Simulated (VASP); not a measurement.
A run of VASP 6.6.1 is set up as follows.

Contents of INCAR:

```
SYSTEM = RbTlS
  PREC = Accurate
  ENCUT = 500
  EDIFF = 1E-6
  ISMEAR = 0
  SIGMA = 0.15
  LREAL = .False.
  LASPH = .True.
  NELM = 120
  ALGO = Normal
  ISIF = 2
  LWAVE = .False.
  LCHARG = .True.
  GGA = PE
  LELF = .True.
  LVHAR = .True.
  NBANDS = 21
  GGA_COMPAT = .False.
```

The input KPOINTS:

```
regular mesh
0
Gamma
  4 4 3
  0 0 0
```

The input POSCAR:

```
RbTlS
1.0
    4.4511554986      0.0000000000      0.0000000000
   -2.2255777493      3.8548137380      0.0000000000
    0.0000000000      0.0000000000      6.3590969623
Rb Tl S
1 1 1
Direct
    0.6666666667      0.3333333333      0.3901495105
    0.3333333333      0.6666666667     -0.0849612551
    0.0000000000      0.0000000000      0.6948117346
```

Potentials or basis: VASP PAW PBE potentials, release 64 (Rb_sv, Tl_d, S).

Launch:

```bash
$ cat potpaw_PBE.64/Rb_sv/POTCAR potpaw_PBE.64/Tl_d/POTCAR potpaw_PBE.64/S/POTCAR > POTCAR
$ mpirun -np 1 vasp_std > vasp.out
```

(1) Predict the pressure.

(2) Estimate the band gap on the k mesh.

Answers

(1) 0.0 GPa.

(2) 1.78 eV (least direct gap 2.06 eV).

Caveat: spin-orbit coupling is left out, which moves the levels of the heavy elements; an odd mesh through Γ misses points on the zone boundary, where band edges can lie.

Time and hardware: the PBE single point behind this (3 atoms in its input) took 14 s (wall time) on one MPI rank of Intel Xeon 6975P-C (Granite Rapids). The host was shared, so the time is rough.
